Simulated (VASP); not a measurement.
Input of a VASP 6.6.1 run:

The input INCAR:

```
ALGO     = Normal         # electronic algorithm
EDIFF    = 1E-6           # SCF threshold, eV
ENCUT    = 600            # plane-wave cutoff, eV
GGA_COMPAT= F            
ISIF     = 2              # what is computed and relaxed
ISMEAR   = 0              # smearing method
LASPH    = T              # aspherical terms in the spheres
LCHARG   = T              # write CHGCAR
LELF     = T              # ELF
LREAL    = F              # projectors in reciprocal space
LVHAR    = T            
LWAVE    = F              # write WAVECAR
NBANDS   = 19             # bands
NELM     = 120            # most SCF steps
PREC     = Accurate       # precision mode
SIGMA    = 0.02           # smearing width, eV
```

The input KPOINTS:

```
k-points
0
Gamma
  8 8 8
```

POSCAR

```
ZrO2
1.0
    0.0000000000      2.5132362047      2.5132362047
    2.5132362047      0.0000000000      2.5132362047
    2.5132362047      2.5132362047      0.0000000000
Zr O
1 2
Direct
    0.0000000000      0.0000000000      0.0000000000
    0.2500000000      0.2500000000      0.2500000000
    0.7500000000      0.7500000000      0.7500000000
```

Potentials or basis: VASP PAW LDA potentials, release 64 (Zr_sv, O).

Launch:

```sh
$ cat potpaw_LDA.64/Zr_sv/POTCAR potpaw_LDA.64/O/POTCAR > POTCAR
$ mpirun -np 1 vasp_std > vasp.out
```

(1) Estimate the pressure.

(2) Predict the band gap on the k mesh.

## Answers

(1) 0.6 GPa.

(2) 3.33 eV (least direct gap 3.79 eV).

Timing: the LDA single point behind this (3 atoms in its input) took 48 s (wall time) on one MPI rank of Intel Xeon 8259CL. The host was shared with other jobs, which can slow a run.
